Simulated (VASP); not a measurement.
Runs of VASP 6.6.1 on Fe. The structure is that of space group Pm-3m (No. 221), or close to it. The cells are those of the table. 

```tsv
task	cell	cutoff (eV)	gap on the mesh (eV)	pressure (GPa)	moment (μB)
electric field gradients	a = 2.352 Å, 1 atom	520	none	2.5	2.34
single point	a = 2.320 Å, 1 atom	520	none	(a)	2.31
relaxation of cell and atoms	relaxed from a = 2.283 Å, 1 atom	600	none	0.0	(b)
single point	a = 2.414 Å, 1 atom	520	none	-6.2	2.52
electric field gradients	a = 2.414 Å, 1 atom	520	none	-6.2	2.52
```

Alike in all rows: level PBE; potentials or basis VASP PAW PBE potentials, release 64 (Fe); spin collinear, ferromagnetic start; k mesh 18 × 18 × 18; smearing fermi-dirac 0.03 eV.

Question: Fill in the values left out.

Answer: (a) 9.4; (b) 2.36.

A gap of «none» marks levels without a gap at the run's occupations.

Run times: 5 timed runs behind this took 44 s to 5.8 min of wall time each (median 57 s), on one MPI rank of Intel Xeon 6975P-C or Intel Xeon 8259CL. The hosts were shared with other jobs, which can slow a run.
